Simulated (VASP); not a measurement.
Set up this calculation in VASP 6.6.1, as the native input.

```yaml
Task: single point
Functional: PBE
Potentials_or_basis: VASP PAW PBE potentials, release 64 (Ba_sv, Zn, P)
Cutoff: 520 eV
k_mesh: 2 × 2 × 2
Occupations: gaussian, width 0.1 eV
Spin: no spin polarisation
Dipole_correction: no
Further_INCAR_settings: ALGO = Normal; EDIFF = 1e-06; NBANDS = 53
```

The structure of Ba2ZnP2 lies in POSCAR:

```
Ba2ZnP2
1.0
    0.0031556481     -0.0008222116      6.3989549357
    6.7225606012      0.0036944603      0.0037526097
    0.0037030008      6.7214298137     -0.0013692694
Ba Zn P
4 2 4
Direct
    0.5002072050      0.7858866304      0.7835340672
    0.4999180875      0.2133057810      0.2174952874
   -0.0001230592      0.7829406726      0.2129600340
    0.0000285344      0.2168184619      0.7863666939
    0.7499686548      0.5002003928      0.4996477254
    0.2499969401      0.5002623809      0.5001711007
    0.0001307956      0.2957157563      0.2944160484
   -0.0001261395      0.7046706601      0.7051794840
    0.5003000109      0.2943723986      0.7047351048
    0.4996989704      0.7058268654      0.2954944543
```

These files were run (other wordings do the same):

INCAR

```
SYSTEM = Ba2ZnP2
PREC     = Accurate       ! precision mode
ENCUT    = 520            ! plane-wave cutoff, eV
EDIFF    = 1E-6           ! SCF threshold, eV
ISMEAR   = 0              ! smearing method
SIGMA    = 0.1            ! smearing width, eV
LREAL    = .False.        ! projectors in reciprocal space
LASPH    = .True.         ! aspherical terms in the spheres
NELM     = 80             ! most SCF steps
ALGO     = Normal         ! electronic algorithm
ISIF     = 2              ! what is computed and relaxed
LWAVE    = .False.        ! write WAVECAR
LCHARG   = .False.        ! write CHGCAR
GGA      = PE             ! functional
NBANDS   = 53             ! bands
```

KPOINTS

```
regular mesh
0
Gamma
  2 2 2
  0 0 0
```

Potentials or basis: VASP PAW PBE potentials, release 64 (Ba_sv, Zn, P).

Command:

```sh
$ cat potpaw_PBE.64/Ba_sv/POTCAR potpaw_PBE.64/Zn/POTCAR potpaw_PBE.64/P/POTCAR > POTCAR
$ mpirun -np 1 vasp_std > vasp.out
```

It gave:

| Quantity | Value |
| --- | --- |
| Pressure | 0.6 GPa |
| Largest force | 0.082 eV/Å |
| Band gap on the k mesh | 0.69 eV, indirect (least direct gap 0.75 eV) |

Caveat: the k points lie up to 0.49 Å⁻¹ apart; spin-orbit coupling is left out, which moves the levels of the heavy elements.

Wall time 89 s on 1 thread of AMD EPYC 9R14 (Zen 4), on a shared host, peak memory 0.36 GiB.
